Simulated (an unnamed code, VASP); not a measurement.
**ZnSe: VASP beside the unnamed code**

```
Zn Se
1.0
     0.00000    2.36272    2.83435
     2.83435    0.00000    2.83435
     2.83435    2.36272    0.00000
Zn Se
1 1
Direct
  0.00000 0.00000 0.00000
  0.75000 0.75000 0.75000
```

Alike in both runs: task single point; functional LDA; k mesh 10 × 10 × 10; occupations gaussian, width 0.05 eV; no spin polarisation.

```csv
,VASP,unnamed code
version,VASP 6.6.1,unnamed code
potentials or method,"VASP PAW LDA potentials, release 64 (Zn, Se), cutoff 520 eV","scalar-relativistic, plane waves, PAW"
valence electrons in the cell,18,28
```

|  | VASP | unnamed code | unnamed code less VASP |
| --- | --- | --- | --- |
| gap on the k mesh at the Fermi level (eV) | 1.46 | 1.40 | -0.055 |
| least direct gap on the mesh (eV) | 1.46 | 1.40 | -0.055 |
| pressure (GPa) | 11.5 | 10.9 | -0.61 |
| traceless stress, the component that is largest in VASP (GPa) | 2.04 | 2.12 | +0.081 |

LDA's correlation is that of Perdew and Zunger in VASP and of Perdew and Wang (1992) in the unnamed code. VASP's potentials hold 18 valence electrons a cell and the unnamed code's 28, so a difference there can come from the potentials and not from the codes.

Cost of the runs:

|  | VASP | unnamed code |
| --- | --- | --- |
| wall time | not given | 5.6 s |
| run on | 1 core | 1 thread |
| processor | Intel Xeon 6975P-C (Granite Rapids) | Intel Xeon 6975P-C (Granite Rapids) |
| launch command | `mpirun -np 1 vasp_std > vasp.out` | `dft run input.yaml --threads 1 --pin off --max-ram 2048MiB --backend cpu --events-out ev --progress --plain --runs-dir out` |

Each time is that of a single run on a host shared with other jobs, which can slow it. A time includes anything else that the run computed. The unnamed code was a development build. These times show the scale of the cost.
